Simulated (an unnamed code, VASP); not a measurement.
**One calculation of Mn3Si, two programs**

```xyz
4
Lattice="0.0000 2.8223 2.8223 2.8223 0.0000 2.8223 2.8223 2.8223 0.0000" Properties=species:S:1:pos:R:3 pbc="T T T"
Mn    2.8223    2.8223    2.8223
Mn    1.4111    1.4111    1.4111
Mn    4.2334    4.2334    4.2334
Si    0.0000    0.0000    0.0000
```

Alike in both runs: functional r2SCAN; k mesh 8 × 8 × 8; occupations fermi-dirac, width 0.05 eV; collinear spin.

The unnamed code relaxed the structure, and its values are those at the end. VASP's run is a single point on that final structure, the one shown.

```csv
,VASP,unnamed code
version,VASP 6.6.1,unnamed code
potentials or method,"VASP PAW PBE potentials, release 64 (Mn_pv, Si), cutoff 520 eV","plane waves, PAW"
valence electrons in the cell,43,49
```

VASP gave:

```
pressure (GPa)                                                : 0.4
net moment per atom (μB)                                      : 0.25
size of the moment on the site where the two differ most (μB) : 3.18
```

Question: Estimate the unnamed code's values.

Answer: Pressure (GPa): 0.0; net moment per atom (μB): 0.25; size of the moment on the site where the two differ most (μB): 3.08.

VASP's potentials were made for PBE, not for r2SCAN. Site moments also hang on the region over which each program counts them. VASP's potentials hold 43 valence electrons a cell and the unnamed code's 49, so a difference there can come from the potentials and not from the codes. The unnamed code's warnings: cell relax basis refresh, given moment on shells, seeded moment not kept.
